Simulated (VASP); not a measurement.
# Mo4W (I4/m) in VASP: single point with PBE

Aim: the single point of Mo4W with PBE.

Program: VASP 6.6.1. These are calculated values, not measurements. Logs are shortened: lines on timing, memory, paths and dates and some standing lists are left out, and cuts for length are marked.

### 1 The cell of the first run

The structure is tetragonal, space group I4/m (No. 87). The conventional cell has a = 7.079 Å, b = 7.079 Å, c = 3.165 Å, α = 90.00°, β = 90.00°, γ = 90.00°. Mo (site symmetry m) has 11 Mo at 2.74 to 3.17 Å and 3 W at 2.74 to 3.16 Å within 3.6 Å. Within 3.6 Å of W (site symmetry 4/m) lie 12 Mo at 2.74 to 3.16 Å and 2 W at 3.16 Å.

### 2 Single point, PBE

Contents of INCAR:

```
PREC = Accurate
ENCUT = 520
EDIFF = 1E-6
ISMEAR = 0
SIGMA = 0.1
LREAL = False
LASPH = True
NELM = 80
ALGO = Fast
ISIF = 2
LWAVE = False
LCHARG = True
GGA = PE
LELF = True
LVHAR = True
NBANDS = 43
```

Contents of KPOINTS:

```
regular mesh
0
Gamma
  14 14 14
```

Contents of POSCAR:

```
Mo4W
1.0
   -3.5397002639      3.5397002639      1.5823729738
    3.5397002639     -3.5397002639      1.5823729738
    3.5397002639      3.5397002639     -1.5823729738
Mo W
4 1
Direct
    0.6001953046      0.1999313372      0.8001266418
    0.1999313372      0.3998046954      0.5997360326
    0.8000686628      0.6001953046      0.4002639674
    0.3998046954      0.8000686628      0.1998733582
    0.0000000000      0.0000000000      0.0000000000
```

Potentials or basis: VASP PAW PBE potentials, release 64 (Mo_sv, W_sv).

Run with:

```sh
> cat potpaw_PBE.64/Mo_sv/POTCAR potpaw_PBE.64/W_sv/POTCAR > POTCAR
> mpirun -np 1 vasp_std > vasp.out
```

OUTCAR:

```text
PREC = Accurate
   ENCUT = 520
   EDIFF = 1E-6
   ISMEAR = 0
   LREAL = False
   LASPH = True
   NELM = 80
   ISIF = 2
   GGA = PE

 ion  position               nearest neighbor table
   1  0.600  0.200  0.800-   4 2.74   4 2.74   3 2.74   2 2.74   2 2.74   3 2.74   5 2.74   5 2.74
                             5 3.16   4 3.17   2 3.17   3 3.17
   2  0.200  0.400  0.600-   3 2.74   3 2.74   4 2.74   1 2.74   1 2.74   4 2.74   5 2.74   5 2.74
                             5 3.16   3 3.17   1 3.17   4 3.17
   3  0.800  0.600  0.400-   2 2.74   2 2.74   1 2.74   4 2.74   4 2.74   1 2.74   5 2.74   5 2.74
                             5 3.16   2 3.17   4 3.17   1 3.17
   4  0.400  0.800  0.200-   1 2.74   1 2.74   2 2.74   3 2.74   3 2.74   2 2.74   5 2.74   5 2.74
                             5 3.16   1 3.17   3 3.17   2 3.17
   5  0.000  0.000  0.000-   3 2.74   2 2.74   3 2.74   2 2.74   4 2.74   1 2.74   4 2.74   1 2.74
                             3 3.16   2 3.16   1 3.16   4 3.16

  LATTYP: Found a body centered tetragonal cell.
 ALAT       =     7.0794005278
 C/A-ratio  =     0.4470358663

  Lattice vectors:

 A1 = (  -3.5397002639,   3.5397002639,   1.5823729738)
 A2 = (   3.5397002639,  -3.5397002639,   1.5823729738)
 A3 = (   3.5397002639,   3.5397002639,  -1.5823729738)

Analysis of symmetry for initial positions (statically):
=====================================================================
 Subroutine PRICEL returns:
 Original cell was already a primitive cell.

 Routine SETGRP: Setting up the symmetry group for a
 body centered tetragonal supercell.

 Subroutine GETGRP returns: Found  8 space group operations
 (whereof  8 operations were pure point group operations)
 out of a pool of 16 trial point group operations.

The static configuration has the point symmetry C_4h.

Analysis of symmetry for dynamics (positions and initial velocities):
=====================================================================
 Subroutine PRICEL returns:
 Original cell was already a primitive cell.

 Routine SETGRP: Setting up the symmetry group for a
 body centered tetragonal supercell.

 Subroutine GETGRP returns: Found  8 space group operations
 (whereof  8 operations were pure point group operations)
 out of a pool of 16 trial point group operations.

The dynamic configuration has the point symmetry C_4h.

 Subroutine INISYM returns: Found  8 space group operations
 (whereof  8 operations are pure point group operations),
 and found     1 'primitive' translations

----------------------------------------------------------------------------------------

                                     Primitive cell

  volume of cell :      79.3052

  direct lattice vectors                    reciprocal lattice vectors
    -3.539700264  3.539700264  1.582372974     0.000000000  0.141254898  0.315981130
     3.539700264 -3.539700264  1.582372974     0.141254898  0.000000000  0.315981130
     3.539700264  3.539700264 -1.582372974     0.141254898  0.141254898  0.000000000

  length of vectors
     5.250034299  5.250034299  5.250034299     0.346117062  0.346117062  0.199764593

  position of ions in fractional coordinates (direct lattice)
     0.600195305  0.199931337  0.800126642
     0.199931337  0.399804695  0.599736033
     0.800068663  0.600195305  0.400263967
     0.399804695  0.800068663  0.199873358
     0.000000000  0.000000000  0.000000000

  ion indices of the primitive-cell ions
   primitive index   ion index
                 1           1
                 2           2
                 3           3
                 4           4
                 5           5

----------------------------------------------------------------------------------------

 KPOINTS: regular mesh

Automatic generation of k-mesh.
 Grid dimensions read from file:
 generate k-points for:   14   14   14

 Generating k-lattice:

  Cartesian coordinates                     Fractional coordinates (reciprocal lattice)
     0.000000000  0.010089636  0.022570081     0.071428571  0.000000000  0.000000000
     0.010089636  0.000000000  0.022570081     0.000000000  0.071428571  0.000000000
     0.010089636  0.010089636  0.000000000     0.000000000  0.000000000  0.071428571

  Length of vectors
     0.024722647  0.024722647  0.014268899

  Shift w.r.t. Gamma in fractional coordinates (k-lattice)
     0.000000000  0.000000000  0.000000000

 Subroutine IBZKPT returns following result:
 ===========================================

 Found    376 irreducible k-points:

 Following reciprocal coordinates:
            Coordinates               Weight
  0.000000  0.000000  0.000000      1.000000
  0.071429 -0.000000  0.000000      8.000000
  0.142857  0.000000  0.000000      8.000000
  0.214286  0.000000 -0.000000      8.000000
  0.285714 -0.000000  0.000000      8.000000
  0.357143 -0.000000  0.000000      8.000000
[... 16 lines left out ...]
 -0.071429  0.428571 -0.000000      8.000000
 -0.357143  0.071429  0.000000      8.000000
 [... further k-points ...]
   k-points           NKPTS =    376   k-points in BZ     NKDIM =    376   number of bands    NBANDS=     43
   number of dos      NEDOS =    301   number of ions     NIONS =      5
   total plane-waves  NPLWV =  64000
   dimension x,y,z NGX =    40 NGY =   40 NGZ =   40
   dimension x,y,z NGXF=    80 NGYF=   80 NGZF=   80
   ions per type =               4   1
   NGX,Y,Z   is equivalent  to a cutoff of  12.67, 12.67, 12.67 a.u.
   NGXF,Y,Z  is equivalent  to a cutoff of  25.33, 25.33, 25.33 a.u.
 SYSTEM =  unknown system
   PREC   = accura    normal or accurate (medium, high low for compatibility)
   ISTART =      0    job   : 0-new  1-cont  2-samecut
   ICHARG =      2    charge: 1-file 2-atom 10-const
   ISPIN  =      1    spin polarized calculation?
   LNONCOLLINEAR =      F non collinear calculations
   LSORBIT =      F    spin-orbit coupling
   LASPH  =      T    aspherical Exc in radial PAW
   ENCUT  =  520.0 eV  38.22 Ry    6.18 a.u.   9.76  9.76  9.76*2*pi/ulx,y,z
   NELM   =     80;   NELMIN=  2; NELMDL= -5     # of ELM steps
   EDIFF  = 0.1E-05   stopping-criterion for ELM
   LREAL  =      F    real-space projection
   EDIFFG = 0.1E-04   stopping-criterion for IOM
   NSW    =      0    number of steps for IOM
   IBRION =     -1    ionic relax: 0-MD 1-quasi-New 2-CG
   NFREE  =      0    steps in history (QN), initial steepest desc. (CG)
   ISIF   =      2    stress and relaxation
   ISYM   =      2    0-nonsym 1-usesym 2-fastsym
   POTIM  = 0.5000    time-step for ionic-motion
   TEBEG  =    0.0;   TEEND  =   0.0 temperature during run
   PSTRESS=    0.0 pullay stress
   NELECT =      70.0000    total number of electrons
   NUPDOWN=      -1.0000    fix difference up-down
   EMIN   =  10.00;   EMAX   =-10.00  energy-range for DOS
   EFERMI =   0.00;   METHOD = LEGACY
   ISMEAR =     0;   SIGMA  =   0.10  broadening in eV -4-tet -1-fermi 0-gaus
   EFERMI_NEDOS =   21; number of points for ismear=-14 and -15
   IALGO  =     68    algorithm
   IMIX   =      4    mixing-type and parameters
     AMIX     =   0.40;   BMIX     =  1.00
     AMIX_MAG =   1.60;   BMIX_MAG =  1.00
  volume/ion in A,a.u.               =      15.86       107.04
  Fermi-wavevector in a.u.,A,eV,Ry     =   1.570388  2.967603 33.553569  2.466118
  Thomas-Fermi vector in A             =   2.672129
   LORBIT       =      0    0 simple, 1 ext, 2 COOP (PROOUT), +10 PAW based schemes
   GGA     = PE    functional components
   LHFCALC =     F    Hartree Fock is set to
   AEXX    =    0.0000 exact exchange contribution
   IVDW    =     0    specifies the selected vdW correction
   LEPSILON=     F    determine dielectric tensor
   LRPA    =     F    only Hartree local field effects (RPA)
 non-spin polarized calculation
 RMM-DIIS sequential band-by-band and
 Gauss-broadening in eV      SIGMA  =   0.10
  energy-cutoff  :      520.00
  volume of cell :       79.31
 maximum number of plane-waves:      2153
   NGX = 19   NGY = 19   NGZ = 19

 number of electron      70.0000006 magnetization

 Free energy of the ion-electron system (eV)
  ---------------------------------------------------
  ext. energy  EPLUGINS =         0.00000000
  ---------------------------------------------------
  free energy    TOTEN  =       -56.71720296 eV

  energy without entropy =      -56.70276311  energy(sigma->0) =      -56.70998304

 E-fermi :  12.1917     XC(G=0): -13.3761

 val. band max:       12.1900234886   @ k =  -0.2857   0.4286   0.1429
 cond. band min:      12.1920041334   @ k =  -0.2143   0.3571   0.1429
 fundamental gap:      0.0019806448
 Fermi energy:        12.1916904039

 k-point     1 :       0.0000    0.0000    0.0000
  band No.  band energies     occupation
      1     -61.9445      2.00000
      2     -49.0425      2.00000
      3     -48.8125      2.00000
      4     -48.8115      2.00000
      5     -48.8115      2.00000
      6     -26.2140      2.00000
[... 35 lines left out ...]
     42      13.9287      0.00000
     43      15.6537      0.00000

 k-point     2 :       0.0714   -0.0000    0.0000
  band No.  band energies     occupation
      1     -61.9441      2.00000
      2     -49.0369      2.00000
      3     -48.8232      2.00000
      4     -48.8125      2.00000
      5     -48.8017      2.00000
      6     -26.2122      2.00000
[... 35 lines left out ...]
     42      13.9640      0.00000
     43      15.1860      0.00000

 k-point     3 :       0.1429    0.0000    0.0000
  band No.  band energies     occupation
      1     -61.9428      2.00000
      2     -49.0206      2.00000
      3     -48.8335      2.00000
      4     -48.8152      2.00000
      5     -48.7944      2.00000
      6     -26.2070      2.00000
[... 35 lines left out ...]
     42      14.0776      0.00000
     43      14.8713      0.00000

 k-point     4 :       0.2143    0.0000   -0.0000
  band No.  band energies     occupation
      1     -61.9410      2.00000
      2     -48.9951      2.00000
      3     -48.8417      2.00000
      4     -48.8196      2.00000
      5     -48.7921      2.00000
      6     -26.1996      2.00000
[... 863 lines left out ...]
     42      14.4596      0.00000
     43      14.6156      0.00000

 k-point    23 :      -0.0714    0.4286   -0.0000
  band No.  band energies     occupation
      1     -61.9371      2.00000
      2     -48.9224      2.00000
      3     -48.8545      2.00000
      4     -48.8331      2.00000
      5     -48.8065      2.00000
      6     -26.2832      2.00000
[... 35 lines left out ...]
     42      14.5494      0.00000
     43      14.6097      0.00000

 k-point    24 :      -0.3571    0.0714    0.0000
  band No.  band energies     occupation
      1     -61.9389      2.00000
      2     -48.9576      2.00000
      3     -48.8550      2.00000
      4     -48.8272      2.00000
      5     -48.7918      2.00000
      6     -26.2320      2.00000
[... 35 lines left out ...]
     42      14.4245      0.00000
     43      14.5840      0.00000

 [... further k-points ...]

------------------------ aborting loop because EDIFF is reached ----------------------------------------

  FORCE on cell =-STRESS in cart. coord.  units (eV):
  Direction    XX          YY          ZZ          XY          YZ          ZX
  --------------------------------------------------------------------------------------
  -------------------------------------------------------------------------------------
  Total        0.2497847      0.2497847      0.2390097     -0.0000001     -0.0000000     -0.0000000
  in kB        5.0463172      5.0463172      4.8286334     -0.0000012     -0.0000000     -0.0000000
  external PRESSURE =       4.9737559 kB  Pullay stress =       0.0000000 kB

 VOLUME and BASIS-vectors are now :
 -----------------------------------------------------------------------------
  energy-cutoff  :      520.00
  volume of cell :       79.31
      direct lattice vectors                 reciprocal lattice vectors
    -3.539700264  3.539700264  1.582372974     0.000000000  0.141254898  0.315981130
     3.539700264 -3.539700264  1.582372974     0.141254898  0.000000000  0.315981130
     3.539700264  3.539700264 -1.582372974     0.141254898  0.141254898  0.000000000

 POSITION                                       TOTAL-FORCE (eV/Angst)
 -----------------------------------------------------------------------------------
      1.41539      4.24902      0.00000        -0.004895      0.004944     -0.000000
      2.83038      1.41539      0.00000        -0.004944     -0.004895      0.000000
      0.70932      2.12431      1.58237         0.004944      0.004895     -0.000000
      2.12431     -0.70932      1.58237         0.004895     -0.004944     -0.000000
      0.00000      0.00000      0.00000        -0.000000      0.000000     -0.000000
 -----------------------------------------------------------------------------------
    total drift:                                0.000000      0.000000      0.000000

  FREE ENERGIE OF THE ION-ELECTRON SYSTEM (eV)
  ---------------------------------------------------
  free  energy   TOTEN  =       -56.7172029631 eV

  energy  without entropy=      -56.7027631100  energy(sigma->0) =      -56.70998304
```

It took 13 min on 1 thread of Intel Xeon 6975P-C (Granite Rapids), shared host; peak memory 1 GiB.

What came out:

```yaml
Free_energy: -56.7172 eV
Pressure: 0.5 GPa
Largest_force: 0.007 eV/Å
Band_gap_on_the_k_mesh: zero (bands 35 and 36 overlap by 2.52 eV)
```

Forces on the atoms (eV/Å):
```
Mo  -0.005  0.005  0.000
Mo  -0.005 -0.005  0.000
Mo   0.005  0.005  0.000
Mo   0.005 -0.005  0.000
W    0.000  0.000  0.000
```

Levels at points of the mesh, in eV from the Fermi level:
| k point | band 33 | band 34 | band 35 | band 36 | band 37 | band 38 |
| --- | --- | --- | --- | --- | --- | --- |
| (0.00, 0.00, 0.00) | -1.52 | -1.34 | -1.32 | -1.32 | 0.15 | 0.15 |
| (0.50, 0.00, 0.00) | -1.56 | -1.40 | 0.40 | 0.59 | 1.38 | 1.71 |
| (0.50, 0.50, 0.00) | -0.01 | 0.05 | 0.10 | 0.19 | 0.24 | 0.47 |
| (0.50, 0.50, 0.50) | -1.77 | -1.65 | 0.47 | 0.47 | 0.61 | 0.69 |

Caveat: spin-orbit coupling is left out, which moves the levels of the heavy elements.
